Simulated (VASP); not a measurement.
## C2NH7: single point with LDA

The system is C2NH7, in a box.

```xyz
10
Lattice="14.4267 0.0000 0.0000 0.0000 14.9267 0.0000 0.0000 0.0000 15.4267" Properties=species:S:1:pos:R:3 pbc="T T T"
C     8.3551    7.9668    7.9309
C     6.0631    7.3080    7.5006
N     7.4701    7.0527    7.2209
H     8.1972    7.9872    9.0300
H     9.4016    7.6992    7.7357
H     8.1964    8.9887    7.5566
H     7.6986    6.0919    7.4748
H     5.7889    8.2975    7.1065
H     5.4402    6.5620    6.9904
H     5.8077    7.2984    8.5815
```

```
Program                : VASP 6.6.1
Task                   : single point
Functional             : LDA
Potentials or basis    : VASP PAW LDA potentials, release 64 (C, N, H)
Cutoff                 : 520 eV
k mesh                 : 1 × 1 × 1
Occupations            : gaussian, width 0.005 eV
Spin                   : no spin polarisation
Dipole correction      : no
Further INCAR settings : ALGO = Normal; EDIFF = 1e-06; NBANDS = 21; NELMDL = -8
```

- Largest force: 0.685 eV/Å
- Gap between the frontier levels: 4.48 eV

Forces in eV/Å, atoms in the order of the input:
```
C   -0.415 -0.398 -0.323
C    0.640 -0.095 -0.125
N   -0.220  0.483  0.433
H   -0.050 -0.008  0.100
H    0.097 -0.019 -0.023
H   -0.026  0.107 -0.046
H    0.041 -0.123 -0.029
H   -0.018  0.108 -0.045
H   -0.059 -0.065 -0.053
H    0.011  0.010  0.110
```

Levels at points of the mesh, in eV from the valence-band top:
```tsv
k point	band 6	band 7	band 8	band 9	band 10	band 11	band 12	band 13	band 14	band 15
(0.00, 0.00, 0.00)	-5.66	-4.18	-3.68	-3.61	0.00	4.48	5.09	5.25	5.29	5.40
```

Run time: 4.4 min on 1 thread of Intel(R) Xeon(R) Processor (Emerald Rapids), with other jobs on the host, peak memory 1.5 GiB.
